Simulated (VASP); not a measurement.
Runs of VASP 6.6.1 on CsH. Symmetry: F-43m, No. 216, cubic system. The conventional cell has a = 6.990 Å, b = 6.990 Å, c = 6.990 Å, α = 90.00°, β = 90.00°, γ = 90.00°. Cs (site symmetry -43m) has 4 H at 3.03 Å within 4.0 Å. Within 4.0 Å of H (site symmetry -43m) lie 4 Cs at 3.03 Å. 

```csv
level,cutoff (eV),smearing,grid for exact exchange (PRECFOCK),share of exact exchange,screening parameter,gap on the mesh (eV),pressure (GPa)
PBE-based screened hybrid with 20 % exact exchange,400,gaussian 0.01 eV,Normal,0.2,0.5 1/Å,(a),-0.1
PBE-based screened hybrid with 20 % exact exchange,400,gaussian 0.01 eV,Normal,0.2,0.2078 1/Å,3.59,-0.1
PBE-based screened hybrid with 10 % exact exchange,400,gaussian 0.01 eV,Normal,0.1,0.3 1/Å,3.14,-0.1
PBEsol,500,methfessel-paxton 0.05 eV,-,-,-,2.77,(b)
PBEsol+D4,500,gaussian 0.01 eV,-,-,-,2.77,-0.7
```

Alike in all rows: task single point; potentials or basis VASP PAW PBE potentials, release 64 (Cs_sv, H); no spin polarisation; cell as given; k mesh 4 × 4 × 4.

Task: Estimate the missing entries.

Result: (a) 3.17; (b) -0.4.

Caveats: the structure was generated, so it needn't be the stable form of CsH; the PAW data sets were made with another functional, which shifts forces and pressure a little; spin-orbit coupling is left out, which moves the levels of the heavy elements.

A k mesh can miss the band edges, and the runs leave out spin-orbit coupling on Cs.

Run times: 5 timed runs behind this (inputs of 2 atoms) took 16 s to 6.9 min of wall time each (median 3.5 min), on one MPI rank of Intel Xeon 8481C. Of these: PBEsol+D4 single point, 16 s; PBEsol single point, 20 s. Launch command: `mpirun -np 1 vasp_std > vasp.out`. This isn't a like-for-like benchmark. The hosts were shared with other jobs, which can slow a run.
